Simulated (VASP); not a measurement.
# KCaCl3 in VASP: further runs

The runs below take KCaCl3 through single point, with LDA.

Everything below comes from runs of VASP 6.6.1. Logs are shortened: lines on timing, memory, paths and dates and some standing lists are left out, and cuts for length are marked.

### Step 1. The cell of the first run

Symmetry: Pm-3m, No. 221, cubic system. Conventional cell: a = 5.825 Å, b = 5.825 Å, c = 5.825 Å, α = 90.00°, β = 90.00°, γ = 90.00°. Within 5.4 Å of K (site symmetry m-3m) lie 12 Cl at 4.12 Å and 8 Ca at 5.04 Å. Within 3.8 Å of Ca (site symmetry m-3m) lie 6 Cl at 2.91 Å. Within 3.8 Å of Cl (site symmetry 4/mmm) lie 2 Ca at 2.91 Å.

### Step 2. Single point, LDA (strain +0.080 along x and y, +0.080 along z)

The input, INCAR:

```
ALGO = Normal
EDIFF = 1E-6
ENCUT = 520
ISIF = 2
ISMEAR = 0
LASPH = T
LCHARG = F
LREAL = F
LWAVE = F
NBANDS = 28
NELM = 60
PREC = Accurate
SIGMA = 0.05
```

The input, KPOINTS:

```
k-points
0
Gamma
  4 4 4
```

The input, POSCAR:

```
KCaCl3
1.0
    5.8250048400      0.0000000000      0.0000000000
    0.0000000000      5.8250048400      0.0000000000
    0.0000000000      0.0000000000      5.8250048400
K Ca Cl
1 1 3
Direct
    0.0000000000      0.0000000000      0.0000000000
    0.5000000000      0.5000000000      0.5000000000
    0.0000000000      0.5000000000      0.5000000000
    0.5000000000      0.0000000000      0.5000000000
    0.5000000000      0.5000000000      0.0000000000
```

Potentials or basis: VASP PAW LDA potentials, release 64 (K_sv, Ca_sv, Cl).

Launch:

```bash
cat potpaw_LDA.64/K_sv/POTCAR potpaw_LDA.64/Ca_sv/POTCAR potpaw_LDA.64/Cl/POTCAR > POTCAR
mpirun -np 1 vasp_std > vasp.out
```

OUTCAR:

```text
EDIFF = 1E-6
   ENCUT = 520
   ISIF = 2
   ISMEAR = 0
   LASPH = T
   LREAL = F
   NELM = 60
   PREC = Accurate

 ion  position               nearest neighbor table
   1  0.000  0.000  0.000-
   2  0.500  0.500  0.500-   3 2.91   4 2.91   5 2.91   5 2.91   4 2.91   3 2.91
   3  0.000  0.500  0.500-   2 2.91   2 2.91
   4  0.500  0.000  0.500-   2 2.91   2 2.91
   5  0.500  0.500  0.000-   2 2.91   2 2.91

  LATTYP: Found a simple cubic cell.
 ALAT       =     5.8250048400

  Lattice vectors:

 A1 = (   5.8250048400,   0.0000000000,   0.0000000000)
 A2 = (   0.0000000000,   5.8250048400,   0.0000000000)
 A3 = (   0.0000000000,   0.0000000000,   5.8250048400)

Analysis of symmetry for initial positions (statically):
=====================================================================
 Subroutine PRICEL returns:
 Original cell was already a primitive cell.

 Routine SETGRP: Setting up the symmetry group for a
 simple cubic supercell.

 Subroutine GETGRP returns: Found 48 space group operations
 (whereof 48 operations were pure point group operations)
 out of a pool of 48 trial point group operations.

The static configuration has the point symmetry O_h .

Analysis of symmetry for dynamics (positions and initial velocities):
=====================================================================
 Subroutine PRICEL returns:
 Original cell was already a primitive cell.

 Routine SETGRP: Setting up the symmetry group for a
 simple cubic supercell.

 Subroutine GETGRP returns: Found 48 space group operations
 (whereof 48 operations were pure point group operations)
 out of a pool of 48 trial point group operations.

The dynamic configuration has the point symmetry O_h .

 Subroutine INISYM returns: Found 48 space group operations
 (whereof 48 operations are pure point group operations),
 and found     1 'primitive' translations

----------------------------------------------------------------------------------------

                                     Primitive cell

  volume of cell :     197.6464

  direct lattice vectors                    reciprocal lattice vectors
     5.825004840  0.000000000  0.000000000     0.171673677  0.000000000  0.000000000
     0.000000000  5.825004840  0.000000000     0.000000000  0.171673677  0.000000000
     0.000000000  0.000000000  5.825004840     0.000000000  0.000000000  0.171673677

  length of vectors
     5.825004840  5.825004840  5.825004840     0.171673677  0.171673677  0.171673677

  position of ions in fractional coordinates (direct lattice)
     0.000000000  0.000000000  0.000000000
     0.500000000  0.500000000  0.500000000
     0.000000000  0.500000000  0.500000000
     0.500000000  0.000000000  0.500000000
     0.500000000  0.500000000  0.000000000

  ion indices of the primitive-cell ions
   primitive index   ion index
                 1           1
                 2           2
                 3           3
                 4           4
                 5           5

----------------------------------------------------------------------------------------

 KPOINTS: k-points

Automatic generation of k-mesh.
 Grid dimensions read from file:
 generate k-points for:    4    4    4

 Generating k-lattice:

  Cartesian coordinates                     Fractional coordinates (reciprocal lattice)
     0.042918419  0.000000000  0.000000000     0.250000000  0.000000000  0.000000000
     0.000000000  0.042918419  0.000000000     0.000000000  0.250000000  0.000000000
     0.000000000  0.000000000  0.042918419     0.000000000  0.000000000  0.250000000

  Length of vectors
     0.042918419  0.042918419  0.042918419

  Shift w.r.t. Gamma in fractional coordinates (k-lattice)
     0.000000000  0.000000000  0.000000000

 Subroutine IBZKPT returns following result:
 ===========================================

 Found     10 irreducible k-points:

 Following reciprocal coordinates:
            Coordinates               Weight
  0.000000  0.000000  0.000000      1.000000
  0.250000  0.000000  0.000000      6.000000
  0.500000  0.000000  0.000000      3.000000
  0.250000  0.250000  0.000000     12.000000
  0.500000  0.250000  0.000000     12.000000
  0.500000  0.500000  0.000000      3.000000
  0.250000  0.250000  0.250000      8.000000
  0.500000  0.250000  0.250000     12.000000
  0.500000  0.500000  0.250000      6.000000
  0.500000  0.500000  0.500000      1.000000
   k-points           NKPTS =     10   k-points in BZ     NKDIM =     10   number of bands    NBANDS=     28
   number of dos      NEDOS =    301   number of ions     NIONS =      5
   total plane-waves  NPLWV = 110592
   dimension x,y,z NGX =    48 NGY =   48 NGZ =   48
   dimension x,y,z NGXF=    96 NGYF=   96 NGZF=   96
   ions per type =               1   1   3
   NGX,Y,Z   is equivalent  to a cutoff of  13.70, 13.70, 13.70 a.u.
   NGXF,Y,Z  is equivalent  to a cutoff of  27.40, 27.40, 27.40 a.u.
 SYSTEM =  unknown system
   PREC   = accura    normal or accurate (medium, high low for compatibility)
   ISTART =      0    job   : 0-new  1-cont  2-samecut
   ICHARG =      2    charge: 1-file 2-atom 10-const
   ISPIN  =      1    spin polarized calculation?
   LNONCOLLINEAR =      F non collinear calculations
   LSORBIT =      F    spin-orbit coupling
   LASPH  =      T    aspherical Exc in radial PAW
   ENCUT  =  520.0 eV  38.22 Ry    6.18 a.u.  10.83 10.83 10.83*2*pi/ulx,y,z
   NELM   =     60;   NELMIN=  2; NELMDL= -5     # of ELM steps
   EDIFF  = 0.1E-05   stopping-criterion for ELM
   LREAL  =      F    real-space projection
   EDIFFG = 0.1E-04   stopping-criterion for IOM
   NSW    =      0    number of steps for IOM
   IBRION =     -1    ionic relax: 0-MD 1-quasi-New 2-CG
   NFREE  =      0    steps in history (QN), initial steepest desc. (CG)
   ISIF   =      2    stress and relaxation
   ISYM   =      2    0-nonsym 1-usesym 2-fastsym
   POTIM  = 0.5000    time-step for ionic-motion
   TEBEG  =    0.0;   TEEND  =   0.0 temperature during run
   PSTRESS=    0.0 pullay stress
   NELECT =      40.0000    total number of electrons
   NUPDOWN=      -1.0000    fix difference up-down
   EMIN   =  10.00;   EMAX   =-10.00  energy-range for DOS
   EFERMI =   0.00;   METHOD = LEGACY
   ISMEAR =     0;   SIGMA  =   0.05  broadening in eV -4-tet -1-fermi 0-gaus
   EFERMI_NEDOS =   21; number of points for ismear=-14 and -15
   IALGO  =     38    algorithm
   IMIX   =      4    mixing-type and parameters
     AMIX     =   0.40;   BMIX     =  1.00
     AMIX_MAG =   1.60;   BMIX_MAG =  1.00
  volume/ion in A,a.u.               =      39.53       266.76
  Fermi-wavevector in a.u.,A,eV,Ry     =   0.961166  1.816341 12.569615  0.923841
  Thomas-Fermi vector in A             =   2.090514
   LORBIT       =      0    0 simple, 1 ext, 2 COOP (PROOUT), +10 PAW based schemes
   GGA     = CA    functional components
   LHFCALC =     F    Hartree Fock is set to
   AEXX    =    0.0000 exact exchange contribution
   IVDW    =     0    specifies the selected vdW correction
   LEPSILON=     F    determine dielectric tensor
   LRPA    =     F    only Hartree local field effects (RPA)
 non-spin polarized calculation
 Gauss-broadening in eV      SIGMA  =   0.05
  energy-cutoff  :      520.00
  volume of cell :      197.65
 maximum number of plane-waves:      5400
 NGX is ok and might be reduce to    48

 number of electron      40.0000006 magnetization

 Free energy of the ion-electron system (eV)
  ---------------------------------------------------
  ext. energy  EPLUGINS =         0.00000000
  ---------------------------------------------------
  free energy    TOTEN  =       -20.07293082 eV

  energy without entropy =      -20.07293082  energy(sigma->0) =      -20.07293082

 E-fermi :  -2.0218     XC(G=0):  -7.1679

 val. band max:       -2.3131424470   @ k =   0.5000   0.5000   0.5000
 cond. band min:       1.5758436536   @ k =   0.0000   0.0000   0.0000
 fundamental gap:      3.8889861005
 Fermi energy:        -2.0218337655

 k-point     1 :       0.0000    0.0000    0.0000
  band No.  band energies     occupation
      1     -41.0178      2.00000
      2     -30.7848      2.00000
      3     -22.2841      2.00000
      4     -22.2841      2.00000
      5     -22.2841      2.00000
      6     -14.6975      2.00000
[... 20 lines left out ...]
     27       4.0657      0.00000
     28       4.4888      0.00000

 k-point     2 :       0.2500    0.0000    0.0000
  band No.  band energies     occupation
      1     -41.0178      2.00000
      2     -30.7848      2.00000
      3     -22.2885      2.00000
      4     -22.2840      2.00000
      5     -22.2840      2.00000
      6     -14.6773      2.00000
[... 20 lines left out ...]
     27       4.5479      0.00000
     28       4.7393      0.00000

 k-point     3 :       0.5000    0.0000    0.0000
  band No.  band energies     occupation
      1     -41.0178      2.00000
      2     -30.7848      2.00000
      3     -22.2929      2.00000
      4     -22.2840      2.00000
      5     -22.2840      2.00000
      6     -14.6636      2.00000
[... 20 lines left out ...]
     27       4.5196      0.00000
     28       5.2175      0.00000

 k-point     4 :       0.2500    0.2500    0.0000
  band No.  band energies     occupation
      1     -41.0178      2.00000
      2     -30.7848      2.00000
      3     -22.2885      2.00000
      4     -22.2885      2.00000
      5     -22.2840      2.00000
      6     -14.6496      2.00000
[... 144 lines left out ...]
     27       4.9854      0.00000
     28       5.0457      0.00000

 k-point     9 :       0.5000    0.5000    0.2500
  band No.  band energies     occupation
      1     -41.0177      2.00000
      2     -30.7847      2.00000
      3     -22.2928      2.00000
      4     -22.2928      2.00000
      5     -22.2883      2.00000
      6     -14.5262      2.00000
[... 20 lines left out ...]
     27       4.5205      0.00000
     28       5.0785      0.00000

 k-point    10 :       0.5000    0.5000    0.5000
  band No.  band energies     occupation
      1     -41.0177      2.00000
      2     -30.7847      2.00000
      3     -22.2927      2.00000
      4     -22.2927      2.00000
      5     -22.2927      2.00000
      6     -14.4942      2.00000
[... 20 lines left out ...]
     27       4.3230      0.00000
     28       5.3255      0.00000

------------------------ aborting loop because EDIFF is reached ----------------------------------------

  FORCE on cell =-STRESS in cart. coord.  units (eV):
  Direction    XX          YY          ZZ          XY          YZ          ZX
  --------------------------------------------------------------------------------------
  -------------------------------------------------------------------------------------
  Total       -6.0677429     -6.0677429     -6.0677429     -0.0000000     -0.0000000      0.0000000
  in kB      -49.1868352    -49.1868352    -49.1868352     -0.0000000     -0.0000000      0.0000000
  external PRESSURE =     -49.1868352 kB  Pullay stress =       0.0000000 kB

 VOLUME and BASIS-vectors are now :
 -----------------------------------------------------------------------------
  energy-cutoff  :      520.00
  volume of cell :      197.65
      direct lattice vectors                 reciprocal lattice vectors
     5.825004840  0.000000000  0.000000000     0.171673677  0.000000000  0.000000000
     0.000000000  5.825004840  0.000000000     0.000000000  0.171673677  0.000000000
     0.000000000  0.000000000  5.825004840     0.000000000  0.000000000  0.171673677

 POSITION                                       TOTAL-FORCE (eV/Angst)
 -----------------------------------------------------------------------------------
      0.00000      0.00000      0.00000         0.000000      0.000000      0.000000
      2.91250      2.91250      2.91250         0.000000      0.000000      0.000000
      0.00000      2.91250      2.91250         0.000000      0.000000      0.000000
      2.91250      0.00000      2.91250         0.000000      0.000000      0.000000
      2.91250      2.91250      0.00000         0.000000      0.000000      0.000000
 -----------------------------------------------------------------------------------
    total drift:                                0.000000     -0.000000     -0.000000

  FREE ENERGIE OF THE ION-ELECTRON SYSTEM (eV)
  ---------------------------------------------------
  free  energy   TOTEN  =       -20.0729308230 eV

  energy  without entropy=      -20.0729308230  energy(sigma->0) =      -20.07293082
```

Wall time 54 s (1 thread of Intel Xeon 8481C, shared host); peak memory 0.28 GiB.

Results:

```yaml
Free_energy: -20.0729 eV
Pressure: -4.9 GPa
Band_gap_on_the_k_mesh: 3.89 eV (least direct gap 4.15 eV)
```

Caveat: the cell differs from its parent crystal (strain +0.080 along x and y, +0.080 along z); the cell stands under tension. A k mesh can miss the band edges.

[end of part 1 of 2]
